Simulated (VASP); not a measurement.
Here is a VASP 6.6.1 calculation.

INCAR

```
PREC = Accurate
ENCUT = 520
EDIFF = 1E-7
ISMEAR = 0
SIGMA = 0.1
LREAL = False
LASPH = True
NELM = 100
ALGO = Fast
ISIF = 2
LWAVE = False
LCHARG = True
LDIPOL = True
IDIPOL = 3
DIPOL = 0.5 0.5 0.500
GGA = PS
LELF = True
LVHAR = True
LVACPOTAV = True
NBANDS = 66
ISYM = 0
```

File KPOINTS:

```
regular mesh
0
Gamma
  13 9 1
```

The input POSCAR:

```
WC
1.0
    2.8984136678      0.0000000000      0.0000000000
   -1.4492068339      3.7810038897      0.0000000000
    0.0000000000      0.0000000000     24.6987132914
W C
6 6
Direct
    0.7182109071      0.4360899186      0.3073186496
    0.4412624253      0.8825638492      0.3797799740
    0.1606753875      0.3211624661      0.4557381857
    0.8799888143      0.7598903201      0.5315802044
    0.6013041277      0.2027136967      0.6082386352
    0.3171577434      0.6345634570      0.6828808907
    0.0078792854      0.0158410356      0.3161923653
    0.7270771435      0.4539358294      0.3915751028
    0.4476104768      0.8950833216      0.4682318647
    0.1683833167      0.3366470767      0.5444299727
    0.8851400153      0.7703140890      0.6200010082
    0.6208993113      0.2423728484      0.6940331466
```

Potentials or basis: VASP PAW PBE potentials, release 64 (W_sv, C).

Run with:

```bash
$ cat potpaw_PBE.64/W_sv/POTCAR potpaw_PBE.64/C/POTCAR > POTCAR
$ mpirun -np 1 vasp_std > vasp.out
```

**Question.** What does it give for the largest force?

**Answer.** 0.071 eV/Å.

**Question.** Estimate the band gap on the k mesh.

**Answer.** Zero (bands 54 and 55 overlap by 1.01 eV).

Forces in eV/Å, atoms in the order of the input:
```
W    0.000  0.010 -0.071
W    0.000 -0.003  0.001
W    0.000  0.001 -0.004
W    0.000  0.003  0.001
W    0.000 -0.003 -0.008
W    0.000  0.024  0.048
C    0.000  0.001 -0.033
C    0.000  0.002  0.006
C    0.000 -0.001  0.001
C    0.000 -0.003  0.002
C    0.000  0.003  0.004
C    0.000 -0.035  0.054
```

Caveat: the PAW data sets were made with another functional, which shifts forces and pressure a little; spin-orbit coupling is left out, which moves the levels of the heavy elements.

Time and hardware: the PBEsol single point behind this (12 atoms in its input) took 48 min (wall time) on one MPI rank of virtual AMD Turin. The host was shared, so the time is rough.
